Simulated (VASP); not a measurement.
# ZnBrF in VASP: single point with HSE06

Aim: the single point of ZnBrF with HSE06.

Everything below comes from runs of VASP 6.6.1. Logs are shortened: lines on timing, memory, paths and dates and some standing lists are left out, and cuts for length are marked.

**1. The cell of the first run**

The cell holds a slab with vacuum, 3 atoms: a = 3.385 Å, b = 3.385 Å, c = 28.951 Å, α = 90.00°, β = 90.00°, γ = 120.00°.

**2. Single point, HSE06**

File POSCAR:

```
ZnBrF
1.0
    3.3846638110      0.0000000000      0.0000000000
   -1.6923319055      2.9312048436      0.0000000000
    0.0000000000      0.0000000000     28.9511683168
Zn F Br
1 1 1
Direct
    0.3333333333      0.6666666667      0.3186634901
    0.6666666667      0.3333333333      0.3543563601
    0.6666666667      0.3333333333      0.2595850004
```

File INCAR.step1:

```
SYSTEM = ZnBrF
ALGO = Normal
DIPOL = 0.5 0.5 0.311
EDIFF = 1E-5
ENCUT = 520
GGA = PE
IDIPOL = 3
ISIF = 2
ISMEAR = -1
LASPH = .True.
LCHARG = .False.
LDIPOL = .True.
LREAL = .False.
LWAVE = .True.
NBANDS = 20
NELM = 100
PREC = Accurate
SIGMA = 0.02
```

File INCAR.step2:

```
SYSTEM = ZnBrF
ALGO = Normal
DIPOL = 0.5 0.5 0.311
EDIFF = 1E-6
ENCUT = 520
GGA = PE
HFSCREEN = 0.2079
IDIPOL = 3
ISIF = 2
ISMEAR = -1
ISTART = 1
LASPH = .True.
LCHARG = .False.
LDIPOL = .True.
LHFCALC = .True.
LREAL = .False.
LWAVE = .False.
NBANDS = 20
NELM = 100
PREC = Accurate
PRECFOCK = Normal
SIGMA = 0.02
```

File KPOINTS:

```
k-points
0
Gamma
  6 6 1
  0 0 0
```

Potentials or basis: VASP PAW PBE potentials, release 64 (Zn, F, Br).

Command:

```sh
$ cat potpaw_PBE.64/Zn/POTCAR potpaw_PBE.64/F/POTCAR potpaw_PBE.64/Br/POTCAR > POTCAR
$ cp INCAR.step1 INCAR
$ mpirun -np 1 vasp_std > vasp.out
$ cp INCAR.step2 INCAR
$ mpirun -np 1 vasp_std > vasp.out
```

OUTCAR:

```text
SYSTEM = ZnBrF
   EDIFF = 1E-6
   ENCUT = 520
   GGA = PE
   HFSCREEN = 0.2079
   ISIF = 2
   ISMEAR = -1
   ISTART = 1
   LASPH = .True.
   LHFCALC = .True.
   LREAL = .False.
   NELM = 100
   PREC = Accurate
   PRECFOCK = Normal

 ion  position               nearest neighbor table
   1  0.333  0.667  0.319-   2 2.21   2 2.21   2 2.21   3 2.60   3 2.60   3 2.60
   2  0.667  0.333  0.354-   1 2.21   1 2.21   1 2.21
   3  0.667  0.333  0.260-   1 2.60   1 2.60   1 2.60

  LATTYP: Found a hexagonal cell.
 ALAT       =     3.3846638110
 C/A-ratio  =     8.5536318918

  Lattice vectors:

 A1 = (   3.3846638110,   0.0000000000,   0.0000000000)
 A2 = (  -1.6923319055,   2.9312048436,   0.0000000000)
 A3 = (   0.0000000000,   0.0000000000,  28.9511683168)

Analysis of symmetry for initial positions (statically):
=====================================================================
 Subroutine PRICEL returns:
 Original cell was already a primitive cell.

 Routine SETGRP: Setting up the symmetry group for a
 hexagonal supercell.

 Subroutine GETGRP returns: Found  6 space group operations
 (whereof  6 operations were pure point group operations)
 out of a pool of 24 trial point group operations.

The static configuration has the point symmetry C_3v.

Analysis of symmetry for dynamics (positions and initial velocities):
=====================================================================
 Subroutine PRICEL returns:
 Original cell was already a primitive cell.

 Routine SETGRP: Setting up the symmetry group for a
 hexagonal supercell.

 Subroutine GETGRP returns: Found  6 space group operations
 (whereof  6 operations were pure point group operations)
 out of a pool of 24 trial point group operations.

The dynamic configuration has the point symmetry C_3v.

 Subroutine INISYM returns: Found  6 space group operations
 (whereof  6 operations are pure point group operations),
 and found     1 'primitive' translations

----------------------------------------------------------------------------------------

                                     Primitive cell

  volume of cell :     287.2287

  direct lattice vectors                    reciprocal lattice vectors
     3.384663811  0.000000000  0.000000000     0.295450318  0.170578321  0.000000000
    -1.692331905  2.931204844  0.000000000     0.000000000  0.341156642  0.000000000
     0.000000000  0.000000000 28.951168317     0.000000000  0.000000000  0.034540920

  length of vectors
     3.384663811  3.384663811 28.951168317     0.341156642  0.341156642  0.034540920

  position of ions in fractional coordinates (direct lattice)
     0.333333333  0.666666667  0.318663490
     0.666666667  0.333333333  0.354356360
     0.666666667  0.333333333  0.259585000

  ion indices of the primitive-cell ions
   primitive index   ion index
                 1           1
                 2           2
                 3           3

----------------------------------------------------------------------------------------

 KPOINTS: k-points

Automatic generation of k-mesh.
 Grid dimensions read from file:
 generate k-points for:    6    6    1

 Generating k-lattice:

  Cartesian coordinates                     Fractional coordinates (reciprocal lattice)
     0.049241720  0.028429720  0.000000000     0.166666667  0.000000000  0.000000000
     0.000000000  0.056859440  0.000000000     0.000000000  0.166666667  0.000000000
     0.000000000  0.000000000  0.034540920     0.000000000  0.000000000  1.000000000

  Length of vectors
     0.056859440  0.056859440  0.034540920

  Shift w.r.t. Gamma in fractional coordinates (k-lattice)
     0.000000000  0.000000000  0.000000000

 Subroutine IBZKPT returns following result:
 ===========================================

 Found      7 irreducible k-points:

 Following reciprocal coordinates:
            Coordinates               Weight
  0.000000  0.000000  0.000000      1.000000
  0.166667  0.000000  0.000000      6.000000
  0.333333  0.000000  0.000000      6.000000
  0.500000  0.000000  0.000000      3.000000
  0.166667  0.166667  0.000000      6.000000
  0.333333  0.166667  0.000000     12.000000
  0.333333  0.333333  0.000000      2.000000
   k-points           NKPTS =      7   k-points in BZ     NKDIM =     36   number of bands    NBANDS=     20
   number of dos      NEDOS =    301   number of ions     NIONS =      3
   total plane-waves  NPLWV = 169344
   dimension x,y,z NGX =    28 NGY =   28 NGZ =  216
   dimension x,y,z NGXF=    56 NGYF=   56 NGZF=  432
   ions per type =               1   1   1
   NGX,Y,Z   is equivalent  to a cutoff of  13.75, 13.75, 12.40 a.u.
   NGXF,Y,Z  is equivalent  to a cutoff of  27.51, 27.51, 24.81 a.u.
 SYSTEM =  ZnBrF
   PREC   = accura    normal or accurate (medium, high low for compatibility)
   ISTART =      1    job   : 0-new  1-cont  2-samecut
   ICHARG =      0    charge: 1-file 2-atom 10-const
   ISPIN  =      1    spin polarized calculation?
   LNONCOLLINEAR =      F non collinear calculations
   LSORBIT =      F    spin-orbit coupling
   LASPH  =      T    aspherical Exc in radial PAW
   ENCUT  =  520.0 eV  38.22 Ry    6.18 a.u.   6.29  6.29 53.83*2*pi/ulx,y,z
   NELM   =    100;   NELMIN=  2; NELMDL=  0     # of ELM steps
   EDIFF  = 0.1E-05   stopping-criterion for ELM
   LREAL  =      F    real-space projection
   EDIFFG = 0.1E-04   stopping-criterion for IOM
   NSW    =      0    number of steps for IOM
   IBRION =     -1    ionic relax: 0-MD 1-quasi-New 2-CG
   NFREE  =      0    steps in history (QN), initial steepest desc. (CG)
   ISIF   =      2    stress and relaxation
   ISYM   =      3    0-nonsym 1-usesym 2-fastsym
   POTIM  = 0.5000    time-step for ionic-motion
   TEBEG  =    0.0;   TEEND  =   0.0 temperature during run
   PSTRESS=    0.0 pullay stress
   NELECT =      26.0000    total number of electrons
   NUPDOWN=      -1.0000    fix difference up-down
   EMIN   =  10.00;   EMAX   =-10.00  energy-range for DOS
   EFERMI =   0.00;   METHOD = LEGACY
   ISMEAR =    -1;   SIGMA  =   0.02  broadening in eV -4-tet -1-fermi 0-gaus
   EFERMI_NEDOS =   21; number of points for ismear=-14 and -15
   IALGO  =     38    algorithm
   IMIX   =      1    mixing-type and parameters
     AMIX     =   0.40;   BMIX     =  1.00
     AMIX_MAG =   1.60;   BMIX_MAG =  1.00
  volume/ion in A,a.u.               =      95.74       646.10
  Fermi-wavevector in a.u.,A,eV,Ry     =   0.735061  1.389064  7.351426  0.540315
  Thomas-Fermi vector in A             =   1.828166
   LORBIT       =      0    0 simple, 1 ext, 2 COOP (PROOUT), +10 PAW based schemes
   GGA     = PE    functional components
   LHFCALC =     T    Hartree Fock is set to
   PRECFOCK=normal    Normal, Fast or Accurate (Low or Medium for compatibility)
   ENCUT4O =  -1.0   cutoff for four orbital integrals eV
   NKREDX  =     1    reduce k-point grid by
   NKREDY  =     1    reduce k-point grid by
   NKREDZ  =     1    reduce k-point grid by
   AEXX    =    0.2500 exact exchange contribution
   HFSCREEN=    0.2079 screening length (either q_TF or 0.3 A-1)
   HFSCREENC=   0.2079 screening length for correlation (either q_TF or 0.3 A-1)
   ENCUTFOCK=  -1.0 apply spherical cutoff to Coloumb kernel
   IVDW    =     0    specifies the selected vdW correction
   LEPSILON=     F    determine dielectric tensor
   LRPA    =     F    only Hartree local field effects (RPA)
 non-spin polarized calculation
  energy-cutoff  :      520.00
  volume of cell :      287.23
 maximum number of plane-waves:      7787
 NGX is ok and might be reduce to    28
  NGX = 20; NGY = 20; NGZ =162

 number of electron      25.9999984 magnetization

 dipolmoment           0.000000      0.000000      0.025931 electrons x Angstroem

 Free energy of the ion-electron system (eV)
  ---------------------------------------------------
  ext. energy  EPLUGINS =         0.00000000
  ---------------------------------------------------
  free energy    TOTEN  =       -10.80515921 eV

  energy without entropy =      -10.80515921  energy(sigma->0) =      -10.80515921

 E-fermi :  -5.0722     XC(G=0):  -1.8228

 val. band max:       -5.5336013292   @ k =   0.0000   0.0000   0.0000
 cond. band min:      -3.1214174670   @ k =   0.0000   0.0000   0.0000
 fundamental gap:      2.4121838622
 Fermi energy:        -5.0722059157

 k-point     1 :       0.0000    0.0000    0.0000
  band No.  band energies     occupation
      1     -30.8229      2.00000
      2     -21.9281      2.00000
      3     -13.9903      2.00000
      4     -13.9903      2.00000
      5     -13.9230      2.00000
      6     -13.6661      2.00000
[... 12 lines left out ...]
     19       2.3226      0.00000
     20       2.4380      0.00000

 k-point     2 :       0.1667    0.0000    0.0000
  band No.  band energies     occupation
      1     -30.7919      2.00000
      2     -21.6906      2.00000
      3     -13.9967      2.00000
      4     -13.9303      2.00000
      5     -13.8447      2.00000
      6     -13.6790      2.00000
[... 12 lines left out ...]
     19       2.7484      0.00000
     20       3.0176      0.00000

 k-point     3 :       0.3333    0.0000    0.0000
  band No.  band energies     occupation
      1     -30.7296      2.00000
      2     -21.1467      2.00000
      3     -13.9842      2.00000
      4     -13.8695      2.00000
      5     -13.7353      2.00000
      6     -13.6293      2.00000
[... 12 lines left out ...]
     19       3.5838      0.00000
     20       3.8593      0.00000

 k-point     4 :       0.5000    0.0000    0.0000
  band No.  band energies     occupation
      1     -30.6984      2.00000
      2     -20.8276      2.00000
      3     -13.9339      2.00000
      4     -13.8770      2.00000
      5     -13.7076      2.00000
      6     -13.5564      2.00000
[... 12 lines left out ...]
     19       5.1898      0.00000
     20       5.4737      0.00000

 k-point     5 :       0.1667    0.1667    0.0000
  band No.  band energies     occupation
      1     -30.7453      2.00000
      2     -21.2945      2.00000
      3     -13.9613      2.00000
      4     -13.8981      2.00000
      5     -13.7804      2.00000
      6     -13.6588      2.00000
[... 12 lines left out ...]
     19       3.1944      0.00000
     20       3.4750      0.00000

 k-point     6 :       0.3333    0.1667    0.0000
  band No.  band energies     occupation
      1     -30.6985      2.00000
      2     -20.8359      2.00000
      3     -13.9664      2.00000
      4     -13.8625      2.00000
      5     -13.6565      2.00000
      6     -13.5959      2.00000
[... 12 lines left out ...]
     19       4.7728      0.00000
     20       5.1210      0.00000

 k-point     7 :       0.3333    0.3333    0.0000
  band No.  band energies     occupation
      1     -30.6829      2.00000
      2     -20.6725      2.00000
      3     -14.0432      2.00000
      4     -13.7052      2.00000
      5     -13.6341      2.00000
      6     -13.5736      2.00000
[... 12 lines left out ...]
     19       6.0934      0.00000
     20       6.4548      0.00000

------------------------ aborting loop because EDIFF is reached ----------------------------------------

 vacuum level on the upper side and lower side of the slab       (xc-potential included)         0.231        -0.230

  FORCE on cell =-STRESS in cart. coord.  units (eV):
  Direction    XX          YY          ZZ          XY          YZ          ZX
  --------------------------------------------------------------------------------------
  -------------------------------------------------------------------------------------
  Total        0.0571829      0.0571829      0.0224592     -0.0000000      0.0000000      0.0000000
  in kB        0.3189696      0.3189696      0.1252787     -0.0000000      0.0000000      0.0000000
  external PRESSURE =       0.2544059 kB  Pullay stress =       0.0000000 kB

 VOLUME and BASIS-vectors are now :
 -----------------------------------------------------------------------------
  energy-cutoff  :      520.00
  volume of cell :      287.23
      direct lattice vectors                 reciprocal lattice vectors
     3.384663811  0.000000000  0.000000000     0.295450318  0.170578321  0.000000000
    -1.692331905  2.931204844  0.000000000     0.000000000  0.341156642  0.000000000
     0.000000000  0.000000000 28.951168317     0.000000000  0.000000000  0.034540920

 POSITION                                       TOTAL-FORCE (eV/Angst)
 -----------------------------------------------------------------------------------
     -0.00000      1.95414      9.22568        -0.000000     -0.000000     -0.006447
      1.69233      0.97707     10.25903         0.000000     -0.000000      0.026850
      1.69233      0.97707      7.51529         0.000000      0.000000     -0.020402
 -----------------------------------------------------------------------------------
    total drift:                               -0.000003      0.000002      0.001114

  FREE ENERGIE OF THE ION-ELECTRON SYSTEM (eV)
  ---------------------------------------------------
  free  energy   TOTEN  =       -10.8051592098 eV

  energy  without entropy=      -10.8051592098  energy(sigma->0) =      -10.80515921

 vacuum level on the upper side and lower side of the slab         1.666         1.195
```

It took 51 min on 1 thread of Intel Xeon 8259CL, shared host; peak memory 0.61 GiB.

Results:

```
Free energy            : -10.8052 eV
Largest force          : 0.027 eV/Å
Band gap on the k mesh : 2.41 eV
```

Forces in eV/Å, atoms in the order of the input:
```
Zn   0.000  0.000 -0.006
F    0.000  0.000  0.027
Br   0.000  0.000 -0.020
```

Levels at points of the mesh, in eV from the valence-band top:
| k point | band 9 | band 10 | band 11 | band 12 | band 13 | band 14 | band 15 | band 16 | band 17 | band 18 |
| --- | --- | --- | --- | --- | --- | --- | --- | --- | --- | --- |
| (0.00, 0.00, 0.00) | -4.43 | -4.43 | -3.21 | 0.00 | 0.00 | 2.41 | 6.33 | 6.77 | 7.07 | 7.20 |
| (0.50, 0.00, 0.00) | -5.24 | -4.88 | -4.80 | -1.81 | -1.11 | 4.27 | 5.98 | 8.50 | 9.90 | 10.70 |

Caveat: the PAW data sets were made with another functional, which shifts forces and pressure a little.
